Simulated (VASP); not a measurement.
Wanted: the native input for a VASP 6.6.1 run.

| Quantity | Value |
| --- | --- |
| Task | single point |
| Functional | PBEsol |
| Potentials or basis | VASP PAW PBE potentials, release 64 (Sr_sv) |
| Cutoff | 500 eV |
| k mesh | 6 × 6 × 6 |
| Occupations | gaussian, width 0.1 eV |
| Spin | no spin polarisation |
| Dipole correction | no |
| Further INCAR settings | ALGO = Normal; EDIFF = 1e-06; NBANDS = 11 |

The structure of Sr lies in POSCAR:

```
Sr
1.0
    3.5985139418      0.0000000000      0.0000000000
    0.0000000000      3.5985139418      0.0000000000
    0.0000000000      0.0000000000      3.5985139418
Sr
1
Direct
    0.0000000000      0.0000000000      0.0000000000
```

This isn't the form of Sr at room conditions, which is fcc.

This cell differs from its parent crystal: Ba replaced by Sr, lengths x 0.944, strained.

The input as run:

INCAR

```
SYSTEM = Sr
PREC     = Accurate       ! precision mode
ENCUT    = 500            ! plane-wave cutoff, eV
EDIFF    = 1E-6           ! SCF threshold, eV
ISMEAR   = 0              ! smearing method
SIGMA    = 0.1            ! smearing width, eV
LREAL    = .False.        ! projectors in reciprocal space
LASPH    = .True.         ! aspherical terms in the spheres
NELM     = 120            ! most SCF steps
ALGO     = Normal         ! electronic algorithm
ISIF     = 2              ! what is computed and relaxed
LWAVE    = .False.        ! write WAVECAR
LCHARG   = .False.        ! write CHGCAR
GGA      = PS             ! functional
NBANDS   = 11             ! bands
GGA_COMPAT= .False.
```

KPOINTS

```
Automatic mesh
0
Gamma
  6 6 6
  0 0 0
```

Potentials or basis: VASP PAW PBE potentials, release 64 (Sr_sv).

The run is started by

```sh
$ cat potpaw_PBE.64/Sr_sv/POTCAR > POTCAR
$ mpirun -np 1 vasp_std > vasp.out
```

Results of the run:

| Quantity | Value |
| --- | --- |
| Pressure | 1.7 GPa |
| Band gap on the k mesh | zero (bands 5 and 6 overlap by 0.54 eV) |

Caveat: the cell differs from its parent crystal (Ba replaced by Sr, lengths x 0.944, strained); the PAW data sets were made with another functional, which shifts forces and pressure a little.

It took 8 s on 1 thread of Intel(R) Xeon(R) Processor (Emerald Rapids), on a shared host, peak memory 0.16 GiB.
